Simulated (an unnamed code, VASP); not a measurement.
One calculation of K, two programs

File INCAR:

```
SYSTEM = K
ALGO = Normal ; EDIFF = 1E-6
EDIFFG = -0.002 ; ENCUT = 600
IBRION = 2 ; ISIF = 3
ISMEAR = -1 ; LASPH = .TRUE.
LCHARG = .FALSE. ; LREAL = .FALSE.
LWAVE = .FALSE. ; NELM = 60
NSW = 100 ; PREC = Accurate
SIGMA = 0.08
```

Contents of KPOINTS:

```
k-points
0
G
  12 12 12
  0 0 0
```

Contents of POSCAR:

```
K
1.0
    0.0000000000      2.5240000000      2.5240000000
    2.5240000000      0.0000000000      2.5240000000
    2.5240000000      2.5240000000      0.0000000000
K
1
Direct
    0.0000000000      0.0000000000      0.0000000000
```

Input for the unnamed code:

```yaml
crystal:
  lattice:
    - [0.0, 2.524, 2.524]
    - [2.524, 0.0, 2.524]
    - [2.524, 2.524, 0.0]
  atoms:
    - { symbol: K, position: [0.0, 0.0, 0.0] }
kpoints:
  mp_grid: { grid: [12, 12, 12] }
scf:
  occupations: { method: fermi_dirac, width: 0.08 }
hamiltonian:
  xc: lda
  pseudopotentials: { kind: paw }
relax:
  f_tol: 0.002
  max_steps: 80
  cell: {}
output:
  forces: true
  stress: true
```

Alike in both runs: task relaxation of cell and atoms; functional LDA; k mesh 12 × 12 × 12; occupations fermi-dirac, width 0.08 eV; no spin polarisation.

|  | VASP | unnamed code |
| --- | --- | --- |
| version | VASP 6.6.1 | unnamed code |
| potentials or method | VASP PAW LDA potentials, release 64 (K_sv) | PAW with the unnamed code's default frozen-core files, scalar-relativistic |
| plane-wave cutoff (eV) | 600 | 420 |
| valence electrons in the cell | 9 | 9 |

|  | VASP | unnamed code | unnamed code less VASP |
| --- | --- | --- | --- |
| relaxed volume (Å³/atom) | 64.05 | 64.34 | +0.281 |
| relaxed cell length with the largest relative difference (Å) | 4.491 | 4.498 | +0.0066 |

LDA's correlation is that of Perdew and Zunger in VASP and of Perdew and Wang (1992) in the unnamed code.

Noted on VASP's run: the volume moved by over 15 %.

Time and hardware:

- unnamed code: 11 s of wall time on 1 thread of an Arm Neoverse V1, started by `dft run input.yaml --threads 1 --pin off --max-ram 3072MiB --backend cpu --events-out ev --progress --plain --runs-dir out`.

Each time is that of a single run on a shared host, so it is rough. The unnamed code's time covers its whole relaxation, of 10 steps. The unnamed code was a development build. These times show the scale of the cost.
